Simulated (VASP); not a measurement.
# HfC4 (P1) in VASP: relaxation of cell and atoms with PBE

Aim: the relaxation of cell and atoms of HfC4 with PBE.

All numbers are computed with VASP 6.6.1; they aren't measurements. Logs are shortened: lines on timing, memory, paths and dates and some standing lists are left out, and cuts for length are marked.

## (1) The cell of the first run

The typed cell holds 10 atoms: a = 4.164 Å, b = 4.464 Å, c = 5.043 Å, α = 106.37°, β = 90.16°, γ = 88.30°.

## (2) Relaxation of cell and atoms, PBE

Contents of INCAR:

```
PREC = Accurate
ENCUT = 600
EDIFF = 1E-6
ISMEAR = 0
SIGMA = 0.2
LREAL = False
LASPH = True
NELM = 80
ALGO = Normal
ISIF = 3
LWAVE = False
LCHARG = False
GGA = PE
IBRION = 2
NSW = 80
EDIFFG = -0.025
```

Contents of KPOINTS:

```
Automatic mesh
0
Gamma
  6 6 4
```

Contents of POSCAR:

```
HfC4
1.0
   -0.0621507605     -4.1631090020     -0.0108996243
   -4.4627874605     -0.0656564815      0.0650441230
    1.3503598368      0.0064019268     -4.8587581299
Hf C
2 8
Direct
    0.7076495945      0.0307676979      0.7919085122
    0.2101202301      0.9021711680      0.2571669590
    0.4675712540      0.4585866880      0.6061002566
    0.5991834523      0.5602998727      0.8989528643
    0.4532929988      0.4353619662      0.1070318433
    0.5826907362      0.5734019762      0.3925448356
    0.0551365478      0.4785842030      0.0606680892
    0.9502704073      0.5677479479      0.4262284211
    0.0460794723      0.4530903317      0.5615180497
    0.9280053067      0.5399881485      0.8978801689
```

Potentials or basis: VASP PAW PBE potentials, release 64 (Hf_pv, C).

The run is started by

```bash
$ cat potpaw_PBE.64/Hf_pv/POTCAR potpaw_PBE.64/C/POTCAR > POTCAR
$ mpirun -np 1 vasp_std > vasp.out
```

OUTCAR:

```text
PREC = Accurate
   ENCUT = 600
   EDIFF = 1E-6
   ISMEAR = 0
   LREAL = False
   LASPH = True
   NELM = 80
   ISIF = 3
   GGA = PE
   IBRION = 2
   NSW = 80
   EDIFFG = -0.025

 ion  position               nearest neighbor table
   1  0.708  0.031  0.792-   5 2.28   4 2.30   4 2.37  10 2.39   6 2.50   3 2.53   8 2.54  10 2.54
                             7 2.56   3 2.68   9 2.84   9 2.88   2 3.30   2 3.31   2 3.33   2 3.33
   2  0.210  0.902  0.257-   7 2.00   5 2.22   8 2.22   6 2.33  10 2.39   4 2.56   9 2.58   3 2.85
                             5 2.90   9 2.94   1 3.30   1 3.31   1 3.33   1 3.33
   3  0.468  0.459  0.606-   6 1.41   4 1.52   9 1.77   1 2.53   1 2.68   2 2.85
   4  0.599  0.560  0.899-  10 1.37   5 1.46   3 1.52   1 2.30   1 2.37   2 2.56
   5  0.453  0.435  0.107-   4 1.46   6 1.50   7 1.69   2 2.22   1 2.28   2 2.90
   6  0.583  0.573  0.393-   3 1.41   5 1.50   8 1.54   2 2.33   1 2.50
   7  0.055  0.479  0.061-  10 1.07   5 1.69   8 1.82   2 2.00   1 2.56
   8  0.950  0.568  0.426-   9 1.03   6 1.54   7 1.82   2 2.22   1 2.54
   9  0.046  0.453  0.562-   8 1.03  10 1.70   3 1.77   2 2.58   1 2.84   1 2.88   2 2.94
  10  0.928  0.540  0.898-   7 1.07   4 1.37   9 1.70   2 2.39   1 2.39   1 2.54

 -----------------------------------------------------------------------------
|                                                                             |
|           W    W    AA    RRRRR   N    N  II  N    N   GGGG   !!!           |
|           W    W   A  A   R    R  NN   N  II  NN   N  G    G  !!!           |
|           W    W  A    A  R    R  N N  N  II  N N  N  G       !!!           |
|           W WW W  AAAAAA  RRRRR   N  N N  II  N  N N  G  GGG   !            |
|           WW  WW  A    A  R   R   N   NN  II  N   NN  G    G                |
|           W    W  A    A  R    R  N    N  II  N    N   GGGG   !!!           |
|                                                                             |
|     The distance between some ions is very small. Please check the          |
|     nearest-neighbor list in the OUTCAR file.                               |
|     I HOPE YOU KNOW WHAT YOU ARE DOING!                                     |
|                                                                             |
 -----------------------------------------------------------------------------

  LATTYP: Found a triclinic cell.
 ALAT       =     4.4637443284
 B/A-ratio  =     1.1297511101
 C/A-ratio  =     0.9327566408
 COS(alpha) =     0.0027442095
 COS(beta)  =     0.0295930151
 COS(gamma) =     0.2817741760

  Lattice vectors:

 A1 = (   4.4627874605,   0.0656564815,  -0.0650441230)
 A2 = (   1.3503598368,   0.0064019268,  -4.8587581299)
 A3 = (   0.0621507605,   4.1631090020,   0.0108996243)

Analysis of symmetry for initial positions (statically):
=====================================================================
 Subroutine PRICEL returns:
 Original cell was already a primitive cell.

 Routine SETGRP: Setting up the symmetry group for a
 triclinic supercell.

 Subroutine GETGRP returns: Found  1 space group operations
 (whereof  1 operations were pure point group operations)
 out of a pool of  2 trial point group operations.
[... 160 lines left out ...]
   LEPSILON=     F    determine dielectric tensor
   LRPA    =     F    only Hartree local field effects (RPA)
 conjugate gradient relaxation of ions
 non-spin polarized calculation
 Gauss-broadening in eV      SIGMA  =   0.20
  energy-cutoff  :      600.00
  volume of cell :       89.89
 maximum number of plane-waves:      3019
 NGX is ok and might be reduce to    36

--------------------------------------- Ionic step        1  -------------------------------------------

 number of electron      52.0000000 magnetization

 Free energy of the ion-electron system (eV)
  ---------------------------------------------------
  ext. energy  EPLUGINS =         0.00000000
  ---------------------------------------------------
  free energy    TOTEN  =       -76.06005932 eV

  energy without entropy =      -76.01274414  energy(sigma->0) =      -76.03640173

------------------------ aborting loop because EDIFF is reached ----------------------------------------

  FORCE on cell =-STRESS in cart. coord.  units (eV):
  Direction    XX          YY          ZZ          XY          YZ          ZX
  --------------------------------------------------------------------------------------
  -------------------------------------------------------------------------------------
  Total       37.5785498     23.7685601     39.9136235    -18.1070389     17.5857380    -29.5311658
  in kB      669.8273998    423.6680998    711.4494524   -322.7530290    313.4609835   -526.3849753
  external PRESSURE =     601.6483173 kB  Pullay stress =       0.0000000 kB
[... 113 lines left out ...]
  FREE ENERGIE OF THE ION-ELECTRON SYSTEM (eV)
  ---------------------------------------------------
  free  energy   TOTEN  =       -67.4152512895 eV

  energy  without entropy=      -67.2874408064  energy(sigma->0) =      -67.35134605

 E-fermi :   3.7768     XC(G=0): -10.2082

 val. band max:        3.7735441578   @ k =   0.3333  -0.1667   0.2500
 cond. band min:       3.7875893164   @ k =   0.5000   0.5000   0.5000
 fundamental gap:      0.0140451586
 Fermi energy:         3.7767717270

 k-point     1 :       0.0000    0.0000    0.0000
  band No.  band energies     occupation
      1     -27.6078      2.00000
      2     -27.5243      2.00000
      3     -27.4610      2.00000
      4     -27.4182      2.00000
      5     -27.2591      2.00000
      6     -27.2060      2.00000
[... 829 lines left out ...]
     31       5.5828      0.00000
     32       5.7233      0.00000

 [... further k-points ...]

[... ionic steps 4 to 48 ...]

--------------------------------------- Ionic step       49  -------------------------------------------

 number of electron      52.0000003 magnetization

------------------------ aborting loop because EDIFF is reached ----------------------------------------
[... 83 lines left out ...]
--------------------------------------- Ionic step       51  -------------------------------------------

 number of electron      52.0000003 magnetization

 Free energy of the ion-electron system (eV)
  ---------------------------------------------------
  ext. energy  EPLUGINS =         0.00000000
  ---------------------------------------------------
  free energy    TOTEN  =       -92.02318711 eV

  energy without entropy =      -91.98748221  energy(sigma->0) =      -92.00533466

 E-fermi :   8.0372     XC(G=0): -12.2170

 val. band max:        8.0227059795   @ k =   0.0000   0.3333   0.5000
 cond. band min:       8.0457061488   @ k =  -0.1667  -0.1667   0.2500
 fundamental gap:      0.0230001693
 Fermi energy:         8.0372248293

 k-point     1 :       0.0000    0.0000    0.0000
  band No.  band energies     occupation
      1     -23.6940      2.00000
      2     -23.6263      2.00000
      3     -23.4843      2.00000
      4     -23.4724      2.00000
      5     -23.2540      2.00000
      6     -23.1348      2.00000
[... 868 lines left out ...]
  FREE ENERGIE OF THE ION-ELECTRON SYSTEM (eV)
  ---------------------------------------------------
  free  energy   TOTEN  =       -92.0231871126 eV

  energy  without entropy=      -91.9874822097  energy(sigma->0) =      -92.00533466

 reached required accuracy - stopping structural energy minimisation
```

Wall time 57 min (1 thread of AMD EPYC 9R45 (Zen 5), shared host); peak memory 0.35 GiB.

What came out:

```
Free energy                           : -92.0232 eV
Relaxed volume                        : 9.03 Å³/atom
Relaxed cell                          : a = 4.215 Å, b = 4.428 Å, c = 5.010 Å, α = 105.04°, β = 90.00°, γ = 90.00°
Space group after relaxing (to 0.1 Å) : P2_1/m (No. 11)
Pressure after relaxing               : 0.0 GPa
Largest force after relaxing          : 0.012 eV/Å
Band gap on the k mesh                : zero (bands 26 and 27 overlap by 0.81 eV)
```

Forces in eV/Å, atoms in the order of the input:
```
Hf   0.009  0.004  0.005
Hf  -0.006  0.009 -0.001
C   -0.001 -0.002  0.001
C    0.000 -0.006  0.011
C   -0.004  0.007 -0.007
C    0.002 -0.003 -0.003
C   -0.003 -0.007  0.006
C    0.000  0.001 -0.003
C    0.000 -0.004  0.002
C    0.004  0.001 -0.011
```

Final structure:
```yaml
crystal:
  lattice:
    - [0.00150, -4.21471, -0.00036]
    - [-4.42828, -0.00183, 0.01441]
    - [1.28449, 0.00069, -4.84282]
  atoms:
    - { symbol: Hf, position: [0.75021, 0.03232, 0.74631] }
    - { symbol: Hf, position: [0.25043, 0.96772, 0.25379] }
    - { symbol: C, position: [0.42639, 0.42708, 0.60542] }
    - { symbol: C, position: [0.57188, 0.55064, 0.88370] }
    - { symbol: C, position: [0.42798, 0.44924, 0.11631] }
    - { symbol: C, position: [0.57345, 0.57289, 0.39460] }
    - { symbol: C, position: [0.07190, 0.44945, 0.11634] }
    - { symbol: C, position: [0.92638, 0.57293, 0.39456] }
    - { symbol: C, position: [0.07345, 0.42713, 0.60537] }
    - { symbol: C, position: [0.92793, 0.55061, 0.88359] }
```

Levels at points of the mesh, in eV from the Fermi level:
```tsv
k point	band 24	band 25	band 26	band 27	band 28	band 29
(0.00, 0.00, 0.00)	-2.99	-1.29	-0.39	1.33	1.90	2.86
(0.50, 0.00, 0.00)	-2.90	-2.39	-2.39	1.75	1.76	2.37
(0.00, 0.50, 0.00)	-1.84	-1.24	-0.61	-0.32	1.32	2.11
(0.50, 0.50, 0.00)	-3.28	-0.67	-0.67	1.08	1.09	2.25
(0.00, 0.00, 0.50)	-3.09	-0.91	-0.33	0.30	0.34	1.84
(0.50, 0.00, 0.50)	-3.08	-0.74	-0.74	2.21	2.21	2.92
(0.00, 0.50, 0.50)	-2.44	-0.79	0.02	0.43	1.23	1.89
(0.50, 0.50, 0.50)	-2.11	-0.75	-0.75	1.61	1.61	2.16
```

Caveat: spin-orbit coupling is left out, which moves the levels of the heavy elements.

The gap in the log of VASP goes by the Fermi energy; the results here count the filled bands.